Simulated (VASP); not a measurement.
# CrSeS in VASP: settings compared, part 2 of 2

VASP 6.6.1. Earlier steps stand in the parts before.

## Step 3: Relaxation of cell and atoms, PBEsol

This run uses another cell than the first one.

File INCAR:

```
SYSTEM = CrSeS
PREC = Accurate
ENCUT = 500
EDIFF = 1E-7
ISMEAR = -1
SIGMA = 0.02
LREAL = .False.
LASPH = .True.
NELM = 120
ALGO = Normal
ISIF = 3
LWAVE = .False.
LCHARG = .False.
LDIPOL = .True.
IDIPOL = 3
DIPOL = 0.5 0.5 0.297
GGA = PS
IBRION = 2
NSW = 80
EDIFFG = -0.005
GGA_COMPAT = .False.
NELMIN = 4
NELMDL = -8
LATTICE_CONSTRAINTS = .TRUE. .TRUE. .FALSE.
```

File KPOINTS:

```
regular mesh
0
Gamma
  12 12 1
  0 0 0
```

File POSCAR:

```
CrSeS
1.0
    3.1263625349      0.0000000000      0.0000000000
   -1.5631812675      2.7075093767      0.0000000000
    0.0000000000      0.0000000000     30.2576682784
Cr S Se
1 1 1
Direct
    0.3333333333      0.6666666667      0.2994968660
    0.6666666667      0.3333333333      0.3466627345
    0.6666666667      0.3333333333      0.2461761787
```

Potentials or basis: VASP PAW PBE potentials, release 64 (Cr_pv, S, Se).

Started as:

```bash
$ cat potpaw_PBE.64/Cr_pv/POTCAR potpaw_PBE.64/S/POTCAR potpaw_PBE.64/Se/POTCAR > POTCAR
$ mpirun -np 1 vasp_std > vasp.out
```

OUTCAR:

```text
SYSTEM = CrSeS
   PREC = Accurate
   ENCUT = 500
   EDIFF = 1E-7
   ISMEAR = -1
   LREAL = .False.
   LASPH = .True.
   NELM = 120
   ISIF = 3
   GGA = PS
   IBRION = 2
   NSW = 80
   EDIFFG = -0.005
   NELMIN = 4
   NELMDL = -8

 ion  position               nearest neighbor table
   1  0.333  0.667  0.299-   2 2.30   2 2.30   2 2.30   3 2.42   3 2.42   3 2.42
   2  0.667  0.333  0.347-   1 2.30   1 2.30   1 2.30
   3  0.667  0.333  0.246-   1 2.42   1 2.42   1 2.42

  LATTYP: Found a hexagonal cell.
 ALAT       =     3.1263625349
 C/A-ratio  =     9.6782340310

  Lattice vectors:

 A1 = (   3.1263625349,   0.0000000000,   0.0000000000)
 A2 = (  -1.5631812675,   2.7075093767,   0.0000000000)
 A3 = (   0.0000000000,   0.0000000000,  30.2576682784)

Analysis of symmetry for initial positions (statically):
=====================================================================
 Subroutine PRICEL returns:
 Original cell was already a primitive cell.

 Routine SETGRP: Setting up the symmetry group for a
 hexagonal supercell.

 Subroutine GETGRP returns: Found  6 space group operations
 (whereof  6 operations were pure point group operations)
 out of a pool of 24 trial point group operations.

The static configuration has the point symmetry C_3v.
[... 168 lines left out ...]
  Total       -1.6539633     -1.6539633     -1.1568573      0.0000000      0.0000000     -0.0000000
  in kB      -10.3464577    -10.3464577     -7.2367841      0.0000000      0.0000000     -0.0000000
  external PRESSURE =      -9.3098998 kB  Pullay stress =       0.0000000 kB
[... 283 lines left out ...]
--------------------------------------- Ionic step        9  -------------------------------------------

 number of electron      24.0000004 magnetization

 dipolmoment           0.000000      0.000000      0.036024 electrons x Angstroem

 Free energy of the ion-electron system (eV)
  ---------------------------------------------------
  ext. energy  EPLUGINS =         0.00000000
  ---------------------------------------------------
  free energy    TOTEN  =       -20.34988625 eV

  energy without entropy =      -20.34988625  energy(sigma->0) =      -20.34988625

 E-fermi :  -2.6427     XC(G=0):  -2.5861

 val. band max:       -3.1680839285   @ k =   0.3333   0.3333   0.0000
 cond. band min:      -2.2298546848   @ k =   0.3333   0.3333   0.0000
 fundamental gap:      0.9382292437
 Fermi energy:        -2.6426746864

 k-point     1 :       0.0000    0.0000    0.0000
  band No.  band energies     occupation
      1     -45.9513      2.00000
      2     -45.8401      2.00000
      3     -45.8401      2.00000
      4     -18.2618      2.00000
      5     -16.7491      2.00000
      6      -8.9582      2.00000
[... 340 lines left out ...]
      5     -14.7359      2.00000
      6      -8.2830      2.00000
[... 8 lines left out ...]
     15      -0.9857      0.00000
     16       0.4736      0.00000

------------------------ aborting loop because EDIFF is reached ----------------------------------------

 vacuum level on the upper side and lower side of the slab       (xc-potential included)         0.370        -0.407

  FORCE on cell =-STRESS in cart. coord.  units (eV):
  Direction    XX          YY          ZZ          XY          YZ          ZX
  --------------------------------------------------------------------------------------
  -------------------------------------------------------------------------------------
  Total       -0.0067767     -0.0067767     -0.0297852      0.0000000      0.0000000     -0.0000000
  in kB       -0.0439178     -0.0439178     -0.1930303      0.0000000      0.0000000     -0.0000000
  external PRESSURE =      -0.0936220 kB  Pullay stress =       0.0000000 kB
[... 18 lines left out ...]
  FREE ENERGIE OF THE ION-ELECTRON SYSTEM (eV)
  ---------------------------------------------------
  free  energy   TOTEN  =       -20.3498862541 eV

  energy  without entropy=      -20.3498862541  energy(sigma->0) =      -20.34988625

 reached required accuracy - stopping structural energy minimisation

 vacuum level on the upper side and lower side of the slab         2.794         1.999
```

Wall time 5.9 min (1 thread of Intel Xeon 6975P-C (Granite Rapids), shared host); peak memory 0.43 GiB.

What came out:

- Free energy: -20.3499 eV
- Relaxed cell: a = 3.072 Å, b = 3.072 Å, c = 30.258 Å, α = 90.00°, β = 90.00°, γ = 120.00°
- Space group after relaxing (to 0.1 Å): P3m1 (No. 156)
- Energy gained by relaxing: 10.7 meV/atom
- Ionic steps: 9
- Largest force after relaxing: 0.005 eV/Å
- Band gap on the k mesh: 0.94 eV

Forces in eV/Å, atoms in the order of the input:
```
Cr   0.000  0.000  0.005
S    0.000  0.000 -0.004
Se   0.000  0.000 -0.001
```

Step by step:
| step | energy change (eV) | largest force (eV/Å) | pressure (GPa) | volume (Å³) |
| --- | --- | --- | --- | --- |
| 1 | 0.0000 | 0.3735 | -0.93 | 256.12 |
| 2 | -0.0183 | 0.3803 | 0.71 | 242.68 |
| 3 | -0.0319 | 0.0704 | 0.02 | 247.84 |
| 4 | -0.0318 | 0.0800 | 0.03 | 247.67 |
| 5 | -0.0321 | 0.0430 | 0.02 | 247.30 |
| 6 | -0.0321 | 0.0491 | 0.01 | 247.04 |
| 7 | -0.0321 | 0.0397 | 0.02 | 247.13 |
| 8 | -0.0322 | 0.0253 | -0.02 | 247.29 |
| 9 | -0.0322 | 0.0046 | -0.01 | 247.22 |

Final structure:
```
Cr S Se
1.0
     3.07157    0.00000    0.00000
    -1.53578    2.66005    0.00000
     0.00000    0.00000   30.25767
Cr S Se
1 1 1
Direct
  0.33333 0.66667 0.29948
  0.66667 0.33333 0.34646
  0.66667 0.33333 0.24639
```

Levels at points of the mesh, in eV from the valence-band top:
```tsv
k point	band 9	band 10	band 11	band 12	band 13	band 14	band 15	band 16
(0.00, 0.00, 0.00)	-1.93	-0.88	-0.88	-0.07	2.93	2.93	3.39	3.39
(0.50, 0.00, 0.00)	-2.51	-1.70	-0.71	-0.64	1.21	1.47	3.16	3.45
```

Caveat: the relaxation moved the vacuum too, so the length across it says nothing of the material; the PAW data sets were made with another functional, which shifts forces and pressure a little. Spin polarisation is off, so any magnetic state and its effect on volume and gap are missing.

## Step 4: Relaxation of cell and atoms, LDA

This run uses another cell than the first one.

File INCAR:

```
SYSTEM = CrSeS
PREC     = Accurate       ! precision mode
ENCUT    = 500            ! plane-wave cutoff, eV
EDIFF    = 1E-7           ! SCF threshold, eV
ISMEAR   = -1             ! smearing method
SIGMA    = 0.02           ! smearing width, eV
LREAL    = .FALSE.        ! projectors in reciprocal space
LASPH    = .TRUE.         ! aspherical terms in the spheres
NELM     = 120            ! most SCF steps
ALGO     = Normal         ! electronic algorithm
ISIF     = 3              ! what is computed and relaxed
LWAVE    = .FALSE.        ! write WAVECAR
LCHARG   = .FALSE.        ! write CHGCAR
LDIPOL   = .TRUE.       
IDIPOL   = 3            
DIPOL    = 0.5 0.5 0.297
GGA      = CA             ! functional
IBRION   = 2              ! ionic algorithm
NSW      = 80             ! ionic steps
EDIFFG   = -0.005         ! ionic threshold
GGA_COMPAT= .FALSE.      
NELMIN   = 4            
NELMDL   = -8           
LATTICE_CONSTRAINTS= .TRUE. .TRUE. .FALSE.
```

File KPOINTS:

```
regular mesh
0
G
  12 12 1
  0 0 0
```

POSCAR is that of step 3.

Potentials or basis: VASP PAW LDA potentials, release 64 (Cr_pv, S, Se).

Started as:

```bash
$ cat potpaw_LDA.64/Cr_pv/POTCAR potpaw_LDA.64/S/POTCAR potpaw_LDA.64/Se/POTCAR > POTCAR
$ mpirun -np 1 vasp_std > vasp.out
```

OUTCAR:

```text
SYSTEM = CrSeS
   PREC = Accurate
   ENCUT = 500
   EDIFF = 1E-7
   ISMEAR = -1
   LREAL = .FALSE.
   LASPH = .TRUE.
   NELM = 120
   ISIF = 3
   GGA = CA
   IBRION = 2
   NSW = 80
   EDIFFG = -0.005
   NELMIN = 4
   NELMDL = -8

 ion  position               nearest neighbor table
   1  0.333  0.667  0.299-   2 2.30   2 2.30   2 2.30   3 2.42   3 2.42   3 2.42
   2  0.667  0.333  0.347-   1 2.30   1 2.30   1 2.30
   3  0.667  0.333  0.246-   1 2.42   1 2.42   1 2.42

  LATTYP: Found a hexagonal cell.
 ALAT       =     3.1263625349
 C/A-ratio  =     9.6782340310

  Lattice vectors:

 A1 = (   3.1263625349,   0.0000000000,   0.0000000000)
 A2 = (  -1.5631812675,   2.7075093767,   0.0000000000)
 A3 = (   0.0000000000,   0.0000000000,  30.2576682784)

Analysis of symmetry for initial positions (statically):
=====================================================================
 Subroutine PRICEL returns:
 Original cell was already a primitive cell.

 Routine SETGRP: Setting up the symmetry group for a
 hexagonal supercell.

 Subroutine GETGRP returns: Found  6 space group operations
 (whereof  6 operations were pure point group operations)
 out of a pool of 24 trial point group operations.

[... 273 lines left out ...]

 number of electron      24.0000004 magnetization

------------------------ aborting loop because EDIFF is reached ----------------------------------------
[... 69 lines left out ...]
--------------------------------------- Ionic step       11  -------------------------------------------

 number of electron      24.0000004 magnetization

 dipolmoment           0.000000      0.000000      0.035651 electrons x Angstroem

 Free energy of the ion-electron system (eV)
  ---------------------------------------------------
  ext. energy  EPLUGINS =         0.00000000
  ---------------------------------------------------
  free energy    TOTEN  =       -21.32862829 eV

  energy without entropy =      -21.32862829  energy(sigma->0) =      -21.32862829

 E-fermi :  -2.8016     XC(G=0):  -2.6512

 val. band max:       -3.2949241732   @ k =   0.3333   0.3333   0.0000
 cond. band min:      -2.3161435205   @ k =   0.3333   0.3333   0.0000
 fundamental gap:      0.9787806527
 Fermi energy:        -2.8016236683

 k-point     1 :       0.0000    0.0000    0.0000
  band No.  band energies     occupation
      1     -45.8212      2.00000
      2     -45.6835      2.00000
      3     -45.6835      2.00000
      4     -18.4982      2.00000
      5     -16.9170      2.00000
      6      -9.1506      2.00000
[... 340 lines left out ...]
      5     -14.8312      2.00000
      6      -8.5125      2.00000
[... 8 lines left out ...]
     15      -1.0270      0.00000
     16       0.4751      0.00000

------------------------ aborting loop because EDIFF is reached ----------------------------------------

 vacuum level on the upper side and lower side of the slab       (xc-potential included)         0.347        -0.443

  FORCE on cell =-STRESS in cart. coord.  units (eV):
  Direction    XX          YY          ZZ          XY          YZ          ZX
  --------------------------------------------------------------------------------------
  -------------------------------------------------------------------------------------
  Total       -0.0012120     -0.0012120     -0.0152101      0.0000000     -0.0000000      0.0000000
  in kB       -0.0079933     -0.0079933     -0.1003132      0.0000000     -0.0000000      0.0000000
  external PRESSURE =      -0.0387666 kB  Pullay stress =       0.0000000 kB
[... 18 lines left out ...]
  FREE ENERGIE OF THE ION-ELECTRON SYSTEM (eV)
  ---------------------------------------------------
  free  energy   TOTEN  =       -21.3286282892 eV

  energy  without entropy=      -21.3286282892  energy(sigma->0) =      -21.32862829

 reached required accuracy - stopping structural energy minimisation

 vacuum level on the upper side and lower side of the slab         2.858         2.055
```

OSZICAR:

```text
N       E                     dE             d eps       ncg     rms          rms(c)
DAV:   1     0.162480979152E+03    0.16248E+03   -0.10994E+04   792   0.109E+03
DAV:   2    -0.974488016292E+01   -0.17223E+03   -0.16991E+03   888   0.269E+02
DAV:   3    -0.238023883489E+02   -0.14058E+02   -0.14023E+02   720   0.770E+01
[... 134 lines left out ...]
DAV:   2    -0.213286604496E+02   -0.23266E-04   -0.49147E-04   752   0.193E-01    0.488E-02
DAV:   3    -0.213286293227E+02    0.31127E-04   -0.32071E-04   752   0.149E-01    0.125E-02
DAV:   4    -0.213286284108E+02    0.91189E-06   -0.94785E-06   624   0.303E-02    0.383E-03
DAV:   5    -0.213286282956E+02    0.11522E-06   -0.78429E-07   696   0.685E-03    0.153E-03
DAV:   6    -0.213286282892E+02    0.64188E-08   -0.13911E-07   304   0.324E-03
  11 F= -.21328628E+02 E0= -.21328628E+02  d E =-.230002E-05
```

Run time: 4.3 min. Hardware: 1 thread of Intel Xeon 6975P-C (Granite Rapids), shared host; peak memory 0.33 GiB.

Results:

```
Free energy                           : -21.3286 eV
Relaxed cell                          : a = 3.045 Å, b = 3.045 Å, c = 30.258 Å, α = 90.00°, β = 90.00°, γ = 120.00°
Space group after relaxing (to 0.1 Å) : P3m1 (No. 156)
Energy gained by relaxing             : 26.7 meV/atom
Ionic steps                           : 11
Band gap on the k mesh                : 0.98 eV
```

The path:
```tsv
step	energy change (eV)	largest force (eV/Å)	pressure (GPa)	volume (Å³)
1	0.0000	0.6517	-1.50	256.12
2	-0.0402	0.6449	1.27	235.24
3	-0.0799	0.0713	0.01	243.51
4	-0.0799	0.0876	0.04	243.26
5	-0.0801	0.0499	0.03	242.91
6	-0.0801	0.0501	0.03	242.89
7	-0.0802	0.0146	-0.02	243.03
8	-0.0802	0.0038	-0.01	242.99
9	-0.0802	0.0049	-0.01	242.99
10	-0.0802	0.0053	0.00	242.89
11	-0.0802	0.0019	0.00	242.93
```

Final structure:
```
CELL_PARAMETERS angstrom
3.04480 0.00000 0.00000
-1.52240 2.63688 0.00000
0.00000 0.00000 30.25767
ATOMIC_POSITIONS crystal
Cr 0.33333 0.66667 0.29947
S 0.66667 0.33333 0.34618
Se 0.66667 0.33333 0.24668
```

Caveat: the relaxation moved the vacuum too, so the length across it says nothing of the material.

## Step 5: Relaxation of cell and atoms, r2SCAN

This run uses another cell than the first one.

POSCAR is that of step 4.

File INCAR.step1:

```
ALGO     = Normal         # electronic algorithm
DIPOL    = 0.5 0.5 0.297
EDIFF    = 1E-5           # SCF threshold, eV
EDIFFG   = -0.005         # ionic threshold
ENCUT    = 550            # plane-wave cutoff, eV
GGA      = PE             # functional
GGA_COMPAT= F            
IBRION   = 2              # ionic algorithm
IDIPOL   = 3            
ISIF     = 3              # what is computed and relaxed
ISMEAR   = -1             # smearing method
LASPH    = T              # aspherical terms in the spheres
LATTICE_CONSTRAINTS= .TRUE. .TRUE. .FALSE.
LCHARG   = F              # write CHGCAR
LDIPOL   = T            
LREAL    = F              # projectors in reciprocal space
LWAVE    = T              # write WAVECAR
NELM     = 120            # most SCF steps
NELMDL   = -8           
NELMIN   = 4            
NSW      = 100            # ionic steps
PREC     = Accurate       # precision mode
SIGMA    = 0.02           # smearing width, eV
```

File INCAR.step2:

```
ALGO     = Normal         # electronic algorithm
DIPOL    = 0.5 0.5 0.297
EDIFF    = 1E-7           # SCF threshold, eV
EDIFFG   = -0.005         # ionic threshold
ENCUT    = 550            # plane-wave cutoff, eV
GGA_COMPAT= F            
IBRION   = 2              # ionic algorithm
IDIPOL   = 3            
ISIF     = 3              # what is computed and relaxed
ISMEAR   = -1             # smearing method
ISTART   = 1            
LASPH    = T              # aspherical terms in the spheres
LATTICE_CONSTRAINTS= .TRUE. .TRUE. .FALSE.
LCHARG   = F              # write CHGCAR
LDIPOL   = T            
LMIXTAU  = T            
LREAL    = F              # projectors in reciprocal space
LWAVE    = F              # write WAVECAR
METAGGA  = R2SCAN         # meta-GGA
NELM     = 120            # most SCF steps
NELMIN   = 4            
NSW      = 80             # ionic steps
PREC     = Accurate       # precision mode
SIGMA    = 0.02           # smearing width, eV
```

File KPOINTS:

```
k-points
0
Gamma
  12 12 1
```

Potentials or basis: VASP PAW PBE potentials, release 64 (Cr_pv, S, Se).

Started as:

```bash
$ cat potpaw_PBE.64/Cr_pv/POTCAR potpaw_PBE.64/S/POTCAR potpaw_PBE.64/Se/POTCAR > POTCAR
$ cp INCAR.step1 INCAR
$ mpirun -np 1 vasp_std > vasp.out
$ cp INCAR.step2 INCAR
$ mpirun -np 1 vasp_std > vasp.out
```

Wall time 31 min (1 thread of Intel Xeon 6975P-C (Granite Rapids), shared host); peak memory 0.53 GiB.

The run converged. Its results:

- Free energy: -38.9031 eV
- Relaxed cell: a = 3.126 Å, b = 3.126 Å, c = 30.258 Å, α = 90.00°, β = 90.00°, γ = 120.00°
- Space group after relaxing (to 0.1 Å): P3m1 (No. 156)
- Energy gained by relaxing: 1.7 meV/atom
- Ionic steps: 8
- Largest force after relaxing: 0.004 eV/Å
- Band gap on the k mesh: 0.81 eV (least direct gap 0.86 eV)

Forces on the atoms (eV/Å):
```
Cr   0.000  0.000 -0.004
S    0.000  0.000  0.003
Se   0.000  0.000  0.001
```

The path:
| step | energy change (eV) | largest force (eV/Å) | pressure (GPa) | volume (Å³) |
| --- | --- | --- | --- | --- |
| 1 | 0.0000 | 0.3177 | -0.30 | 256.12 |
| 2 | -0.0038 | 0.0178 | 0.15 | 253.89 |
| 3 | -0.0042 | 0.0617 | 0.04 | 254.40 |
| 4 | -0.0051 | 0.0165 | 0.01 | 255.60 |
| 5 | -0.0052 | 0.0066 | 0.00 | 255.95 |
| 6 | -0.0052 | 0.0069 | 0.00 | 255.98 |
| 7 | -0.0052 | 0.0058 | 0.00 | 255.98 |
| 8 | -0.0052 | 0.0043 | 0.00 | 255.98 |

Final structure:
```
Cr S Se
1.0
     3.12550    0.00000    0.00000
    -1.56275    2.70677    0.00000
     0.00000    0.00000   30.25767
Cr S Se
1 1 1
Direct
  0.33333 0.66667 0.29943
  0.66667 0.33333 0.34613
  0.66667 0.33333 0.24677
```

Levels at points of the mesh, in eV from the valence-band top:
```
           k point  band 9  band 10  band 11  band 12  band 13  band 14  band 15  band 16
(0.00, 0.00, 0.00)   -2.07    -1.07    -1.07     0.00     2.81     2.81     3.20     3.20
(0.50, 0.00, 0.00)   -2.72    -1.75    -0.98    -0.68     1.11     1.38     3.17     3.41
```

Caveat: the relaxation moved the vacuum too, so the length across it says nothing of the material; the PAW data sets were made with another functional, which shifts forces and pressure a little.

## Step 6: Overview

```csv
level,potentials or basis,cell,cutoff (eV),gap on the mesh (eV),relaxed volume (Å³/atom)
PBE,"VASP PAW PBE potentials, release 64 (Cr_pv, S, Se)","relaxed from a = 3.307, b = 3.307, c = 18.000 Å, angles 90.0, 90.0, 120.0°, 3 atoms, atomic positions A",500,0.83,50.76
PBEsol,"VASP PAW PBE potentials, release 64 (Cr_pv, S, Se)","relaxed from a = 3.126, b = 3.126, c = 30.258 Å, angles 90.0, 90.0, 120.0°, 3 atoms, atomic positions B",500,0.94,82.41
LDA,"VASP PAW LDA potentials, release 64 (Cr_pv, S, Se)","relaxed from a = 3.126, b = 3.126, c = 30.258 Å, angles 90.0, 90.0, 120.0°, 3 atoms, atomic positions B",500,0.98,80.98
r2SCAN,"VASP PAW PBE potentials, release 64 (Cr_pv, S, Se)","relaxed from a = 3.126, b = 3.126, c = 30.258 Å, angles 90.0, 90.0, 120.0°, 3 atoms, atomic positions B",550,0.81,85.33
```

Alike in all rows: task relaxation of cell and atoms; no spin polarisation; k mesh 12 × 12 × 1; smearing fermi-dirac 0.02 eV.

Caveats: the relaxation moved the vacuum too, so the length across it says nothing of the material; the PAW data sets were made with another functional, which shifts forces and pressure a little (at least some runs).

Total energies depend on the potentials used, so only differences within one code and one set of settings carry meaning.
